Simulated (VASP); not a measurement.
# ZrO2 (Fm-3m) in VASP: notebook

The runs below take ZrO2 through elastic constants, with r2SCAN.

All numbers are computed with VASP 6.6.1; they aren't measurements. Logs are shortened: lines on timing, memory, paths and dates and some standing lists are left out, and cuts for length are marked.

**1. The cell of the first run**

The structure is cubic, space group Fm-3m (No. 225). The conventional cell has a = 5.028 Å, b = 5.028 Å, c = 5.028 Å, α = 90.00°, β = 90.00°, γ = 90.00°. Within 2.9 Å of Zr (site symmetry m-3m) lie 8 O at 2.18 Å. Within 2.9 Å of O (site symmetry -43m) lie 4 Zr at 2.18 Å and 6 O at 2.51 Å.

**2. Elastic constants, r2SCAN**

Input file INCAR:

```
PREC = Accurate
ENCUT = 660
EDIFF = 1E-8
ISMEAR = 0
SIGMA = 0.01
LREAL = False
LASPH = True
NELM = 120
ALGO = Normal
ISIF = 3
LWAVE = False
LCHARG = False
METAGGA = R2SCAN
LMIXTAU = True
NBANDS = 19
IBRION = 6
NFREE = 2
POTIM = 0.015
NSW = 1
GGA_COMPAT = False
KPAR = 4
```

Input file KPOINTS:

```
regular mesh
0
Gamma
  8 8 8
```

Input file POSCAR:

```
ZrO2
1.0
    0.0000000000      2.5141756574      2.5141756574
    2.5141756574      0.0000000000      2.5141756574
    2.5141756574      2.5141756574      0.0000000000
Zr O
1 2
Direct
    0.0000000000      0.0000000000      0.0000000000
    0.2500000000      0.2500000000      0.2500000000
    0.7500000000      0.7500000000      0.7500000000
```

Potentials or basis: VASP PAW PBE potentials, release 64 (Zr_sv, O).

Launch:

```sh
> cat potpaw_PBE.64/Zr_sv/POTCAR potpaw_PBE.64/O/POTCAR > POTCAR
> mpirun -np 4 vasp_std > vasp.out
```

OUTCAR:

```text
PREC = Accurate
   ENCUT = 660
   EDIFF = 1E-8
   ISMEAR = 0
   LREAL = False
   LASPH = True
   NELM = 120
   ISIF = 3
   METAGGA = R2SCAN
   IBRION = 6
   NFREE = 2
   POTIM = 0.015
   NSW = 1

 ion  position               nearest neighbor table
   1  0.000  0.000  0.000-   3 2.18   3 2.18   3 2.18   2 2.18   3 2.18   2 2.18   2 2.18   2 2.18

   2  0.250  0.250  0.250-   1 2.18   1 2.18   1 2.18   1 2.18
   3  0.750  0.750  0.750-   1 2.18   1 2.18   1 2.18   1 2.18

  LATTYP: Found a face centered cubic cell.
 ALAT       =     5.0283513148

  Lattice vectors:

 A1 = (   0.0000000000,   2.5141756574,   2.5141756574)
 A2 = (   2.5141756574,   0.0000000000,   2.5141756574)
 A3 = (   2.5141756574,   2.5141756574,   0.0000000000)

Analysis of symmetry for initial positions (statically):
=====================================================================
 Subroutine PRICEL returns:
 Original cell was already a primitive cell.

 Routine SETGRP: Setting up the symmetry group for a
 face centered cubic supercell.

 Subroutine GETGRP returns: Found 48 space group operations
 (whereof 48 operations were pure point group operations)
 out of a pool of 48 trial point group operations.

The static configuration has the point symmetry O_h .

Analysis of symmetry for dynamics (positions and initial velocities):
=====================================================================
 Subroutine PRICEL returns:
 Original cell was already a primitive cell.

 Routine SETGRP: Setting up the symmetry group for a
 face centered cubic supercell.

 Subroutine GETGRP returns: Found 48 space group operations
 (whereof 48 operations were pure point group operations)
 out of a pool of 48 trial point group operations.

The dynamic configuration has the point symmetry O_h .

 Subroutine INISYM returns: Found 48 space group operations
 (whereof 48 operations are pure point group operations),
[... 350 lines left out ...]
 Fermi energy:         7.3992730381

 k-point     1 :       0.0000    0.0000    0.0000
  band No.  band energies     occupation
      1     -42.0752      2.00000
      2     -19.1732      2.00000
      3     -19.1731      2.00000
      4     -19.1729      2.00000
      5     -12.0412      2.00000
      6      -9.3781      2.00000
[... 505 lines left out ...]
      6      -9.8824      2.00000
[... 11 lines left out ...]
     18      18.7870      0.00000
     19      23.5960      0.00000

 [... further k-points ...]
[... 5 lines left out ...]
  --------------------------------------------------------------------------------------
  -------------------------------------------------------------------------------------
  Total        2.0178440      2.0136653      2.0136653      0.0000000      0.1332913      0.0000000
  in kB      101.7141365    101.5035010    101.5035010      0.0000000      6.7188572      0.0000000
  external PRESSURE =     101.5737128 kB  Pullay stress =       0.0000000 kB
[... 18 lines left out ...]
  FREE ENERGIE OF THE ION-ELECTRON SYSTEM (eV)
  ---------------------------------------------------
  free  energy   TOTEN  =       -45.8248652892 eV

  energy  without entropy=      -45.8248652892  energy(sigma->0) =      -45.82486529

 INTERNAL STRAIN TENSORS FROM STRAINED CELLS
 ============================================

 INTERNAL STRAIN TENSOR FOR ION    1 for displacements in x,y,z  (eV/Angst):
          X           Y           Z          XY          YZ          ZX
  --------------------------------------------------------------------------------
  x    -0.00000    -0.00000    -0.00000     0.00000     0.00000     0.00000
  y     0.00000    -0.00000    -0.00000     0.00000     0.00000     0.00000
  z    -0.00000    -0.00000     0.00000    -0.00000    -0.00000     0.00000

 INTERNAL STRAIN TENSORS FROM DISPLACED ATOMS
 ============================================

 INTERNAL STRAIN TENSOR FOR ION    1 for displacements in x,y,z  (eV/Angst):
          X           Y           Z          XY          YZ          ZX
  --------------------------------------------------------------------------------
  x     0.00000     0.00000     0.00000     0.00000     0.00000     0.00000
  y     0.00000     0.00000     0.00000     0.00000     0.00000     0.00000
  z     0.00000     0.00000     0.00000     0.00000     0.00000     0.00000

 INTERNAL STRAIN TENSOR FOR ION    3 for displacements in x,y,z  (eV/Angst):
          X           Y           Z          XY          YZ          ZX
  --------------------------------------------------------------------------------
  x    -0.00000    -0.00000    -0.00000     0.00000     8.88629     0.00000
  y     0.00000     0.00000     0.00000     0.00000     0.00000     8.88629
  z     0.00000     0.00000     0.00000     8.88629     0.00000     0.00000

 Eigenvectors and eigenvalues of the dynamical matrix
 ----------------------------------------------------

   1 f  =   18.185414 THz   114.262328 2PiTHz  606.600125 cm-1    75.208796 meV
             X         Y         Z           dx          dy          dz
      0.000000  0.000000  0.000000    -0.000000    0.000000    0.000000
      1.257088  1.257088  1.257088    -0.065338   -0.704082    0.000000
      3.771263  3.771263  3.771263     0.065338    0.704082    0.000000
[... 43 lines left out ...]
   9 f/i=    0.001895 THz     0.011908 2PiTHz    0.063220 cm-1     0.007838 meV
             X         Y         Z           dx          dy          dz
      0.000000  0.000000  0.000000    -0.752390    0.417603   -0.004696
      1.257088  1.257088  1.257088    -0.314941    0.174803   -0.001965
      3.771263  3.771263  3.771263    -0.314941    0.174803   -0.001965

--------------------------------------------------------------------------------------------------------

 ELASTIC MODULI CONTR FROM IONIC RELAXATION (kBar)
 Direction    XX          YY          ZZ          XY          YZ          ZX
 --------------------------------------------------------------------------------
 XX          -0.0000     -0.0000     -0.0000     -0.0000      0.0000     -0.0000
 YY          -0.0000     -0.0000     -0.0000     -0.0000      0.0000     -0.0000
 ZZ          -0.0000     -0.0000     -0.0000     -0.0000      0.0000     -0.0000
 XY          -0.0000     -0.0000     -0.0000   -367.7048     -0.0000     -0.0000
 YZ           0.0000      0.0000      0.0000     -0.0000   -367.7048     -0.0000
 ZX          -0.0000     -0.0000     -0.0000     -0.0000     -0.0000   -367.7048
 --------------------------------------------------------------------------------

 TOTAL ELASTIC MODULI (kBar)
 Direction    XX          YY          ZZ          XY          YZ          ZX
 --------------------------------------------------------------------------------
 XX        6124.1211   1286.7908   1286.7908     -0.0000     -0.0000     -0.0000
 YY        1286.7908   6124.1211   1286.7908     -0.0000      0.0000      0.0000
 ZZ        1286.7908   1286.7908   6124.1211     -0.0000     -0.0000     -0.0000
 XY          -0.0000     -0.0000     -0.0000    807.9901     -0.0000     -0.0000
 YZ          -0.0000      0.0000     -0.0000     -0.0000    807.9901     -0.0000
 ZX          -0.0000      0.0000     -0.0000     -0.0000     -0.0000    807.9901
 --------------------------------------------------------------------------------
```

OSZICAR:

```text
N       E                     dE             d eps       ncg     rms          rms(c)
DAV:   1     0.193708956686E+03    0.19371E+03   -0.16441E+04  1102   0.159E+03
DAV:   2    -0.495049369227E+02   -0.24321E+03   -0.23493E+03  1305   0.392E+02
DAV:   3    -0.613957254403E+02   -0.11891E+02   -0.11794E+02  1601   0.818E+01
[... 272 lines left out ...]
DAV:   7    -0.458248613141E+02   -0.44711E-04   -0.24197E-05  3958   0.515E-02    0.208E-03
DAV:   8    -0.458248646224E+02   -0.33084E-05   -0.42758E-06  3949   0.228E-02    0.106E-03
DAV:   9    -0.458248653292E+02   -0.70680E-06   -0.36487E-07  4054   0.712E-03    0.369E-04
DAV:  10    -0.458248652928E+02    0.36450E-07   -0.23822E-08  3650   0.194E-03    0.104E-04
DAV:  11    -0.458248652892E+02    0.35593E-08   -0.64123E-09  2994   0.949E-04
  17 F= -.45824865E+02 E0= -.45824865E+02  d E =-.383412E-26
```

stdout:

```text
POSCAR found type information on POSCAR ZrO
 POSCAR found :  2 types and       3 ions
 scaLAPACK will be used
 -----------------------------------------------------------------------------
|                                                                             |
|                                                                             |
|     You enforced a specific xc type in the INCAR file but a different       |
|     I HOPE YOU KNOW WHAT YOU ARE DOING!                                     |
[... 32 lines left out ...]
 Finite differences progress:
 bond charge predicted
 Finite differences progress:
 bond charge predicted
 Finite differences progress:
 bond charge predicted
 Finite differences progress:
 bond charge predicted
 Finite differences progress:
 bond charge predicted
 Finite differences progress:
 bond charge predicted
 Finite differences progress:
```

Run time: 31 min. Hardware: 4 MPI ranks of Oxide Virtual Turin-like, shared host; peak memory 0.32 GiB.

What came out:

* Elastic constants C11, C12, C44: 623, 139, 81 GPa
* Voigt bulk modulus: 300 GPa
* Highest phonon frequency at Γ, LO-TO splitting left out: 607 cm⁻¹

Phonon frequencies in cm⁻¹ (negative: imaginary):
```
              q point                    frequencies
(0.000, 0.000, 0.000)  0 0 0 286 286 286 607 607 607
```

Elastic tensor in Voigt notation (GPa, in the Cartesian axes of the cell as first typed):
```
623 139 139   0   0   0
139 623 139   0   0   0
139 139 623   0   0   0
  0   0   0  81   0   0
  0   0   0   0  81   0
  0   0   0   0   0  81
```

Clamped-ion elastic tensor (GPa):
```
623 139 139   0   0   0
139 623 139   0   0   0
139 139 623   0   0   0
  0   0   0 118   0   0
  0   0   0   0 118   0
  0   0   0   0   0 118
```

On the elastic constants: the cell is under a pressure of 10.1 GPa, the mean of the first three numbers on OUTCAR's first "in kB" line. That line isn't among those quoted here. By convention, VASP's IBRION = 6 tables give the curvature of the energy in logarithmic strain, while the moduli and stability follow from the slopes of stress against strain. In a stressed cell the two differ by the pressure in the nine constants of the upper-left block (C11, C12, …, C33). So 10.1 GPa was added to those nine, and the others, such as C44, are unchanged. That makes C11 623 GPa in place of 612, and the Voigt bulk modulus 300 GPa in place of 290. The table in the OUTCAR excerpt is as VASP printed it.

Caveat: the cell is under stress, which shifts elastic constants; the PAW data sets were made with another functional, which shifts forces and pressure a little.

**3. Elastic constants, r2SCAN**

This run uses another cell than the first one, of 10.99 Å³/atom.

Input file INCAR:

```
PREC     = Accurate       # precision mode
ENCUT    = 660            # plane-wave cutoff, eV
EDIFF    = 1E-8           # SCF threshold, eV
ISMEAR   = 0              # smearing method
SIGMA    = 0.01           # smearing width, eV
LREAL    = F              # projectors in reciprocal space
LASPH    = T              # aspherical terms in the spheres
NELM     = 120            # most SCF steps
ALGO     = Normal         # electronic algorithm
ISIF     = 3              # what is computed and relaxed
LWAVE    = F              # write WAVECAR
LCHARG   = F              # write CHGCAR
METAGGA  = R2SCAN         # meta-GGA
LMIXTAU  = T            
IBRION   = 6              # ionic algorithm
NFREE    = 2            
POTIM    = 0.015          # step
NSW      = 1              # ionic steps
GGA_COMPAT= F            
KPAR     = 4
```

KPOINTS is that of step 2.

Input file POSCAR:

```
ZrO2
1.0
    0.0000000000      2.5447183849      2.5447183849
    2.5447183849      0.0000000000      2.5447183849
    2.5447183849      2.5447183849      0.0000000000
Zr O
1 2
Direct
    0.0000000000      0.0000000000      0.0000000000
    0.2500000000      0.2500000000      0.2500000000
    0.7500000000      0.7500000000      0.7500000000
```

Potentials or basis: VASP PAW PBE potentials, release 64 (Zr_sv, O).

Launch:

```sh
> cat potpaw_PBE.64/Zr_sv/POTCAR potpaw_PBE.64/O/POTCAR > POTCAR
> mpirun -np 4 vasp_std > vasp.out
```

Wall time 42 min (4 MPI ranks of Oxide Virtual Turin-like, shared host); peak memory 0.32 GiB.

Results (log left out):

```
Elastic constants C11, C12, C44                         : 567, 105, 72 GPa
Voigt bulk modulus                                      : 259 GPa
Highest phonon frequency at Γ, LO-TO splitting left out : 575 cm⁻¹
```

Phonon frequencies in cm⁻¹ (negative: imaginary):
```tsv
q point	frequencies
(0.000, 0.000, 0.000)	0 0 0 246 246 246 575 575 575
```

Elastic tensor in Voigt notation (GPa, in the Cartesian axes of the cell as first typed):
```
567 105 105   0   0   0
105 567 105   0   0   0
105 105 567   0   0   0
  0   0   0  72   0   0
  0   0   0   0  72   0
  0   0   0   0   0  72
```

Clamped-ion elastic tensor (GPa):
```
567 105 105   0   0   0
105 567 105   0   0   0
105 105 567   0   0   0
  0   0   0  96   0   0
  0   0   0   0  96   0
  0   0   0   0   0  96
```

Caveat: the PAW data sets were made with another functional, which shifts forces and pressure a little.
